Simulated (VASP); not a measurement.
Wanted: the native input for a VASP 6.6.1 run.

| Item | Value |
| --- | --- |
| Task | single point |
| Functional | PBE |
| Potentials or basis | VASP PAW PBE potentials, release 64 (Ca_sv, Sn_d) |
| Cutoff | 520 eV |
| k mesh | 4 × 4 × 4 |
| Occupations | gaussian, width 0.1 eV |
| Spin | no spin polarisation |
| Dipole correction | no |
| Further INCAR settings | ALGO = Fast; EDIFF = 1e-06; NBANDS = 41 |

The structure of CaSn4 lies in POSCAR:

```
CaSn4
1.0
    5.7119006737      0.0000000000      0.0000000000
    0.0000000000      5.7119006737      0.0000000000
    0.0000000000      0.0000000000      5.7119006737
Ca Sn
1 4
Direct
    0.0000000000      0.0000000000      0.0000000000
    0.5000000000      0.5000000000      0.5000000000
    0.0000000000      0.5000000000      0.5000000000
    0.5000000000      0.0000000000      0.5000000000
    0.5000000000      0.5000000000      0.0000000000
```

The cell was generated, and may not be a known phase.

One way to write it, as run:

INCAR

```
PREC = Accurate
ENCUT = 520
EDIFF = 1E-6
ISMEAR = 0
SIGMA = 0.1
LREAL = F
LASPH = T
NELM = 60
ALGO = Fast
ISIF = 2
LWAVE = F
LCHARG = T
GGA = PE
LELF = T
LVHAR = T
NBANDS = 41
```

KPOINTS

```
regular mesh
0
Gamma
  4 4 4
```

Potentials or basis: VASP PAW PBE potentials, release 64 (Ca_sv, Sn_d).

Run with:

```bash
$ cat potpaw_PBE.64/Ca_sv/POTCAR potpaw_PBE.64/Sn_d/POTCAR > POTCAR
$ mpirun -np 1 vasp_std > vasp.out
```

Results of the run:

```
Pressure               : 0.3 GPa
Band gap on the k mesh : zero (bands 33 and 34 overlap by 2.28 eV)
```

Caveat: spin-orbit coupling is left out, which moves the levels of the heavy elements.

Wall time 3.3 min on 1 thread of Intel Xeon 8481C (shared host), peak memory 0.29 GiB.
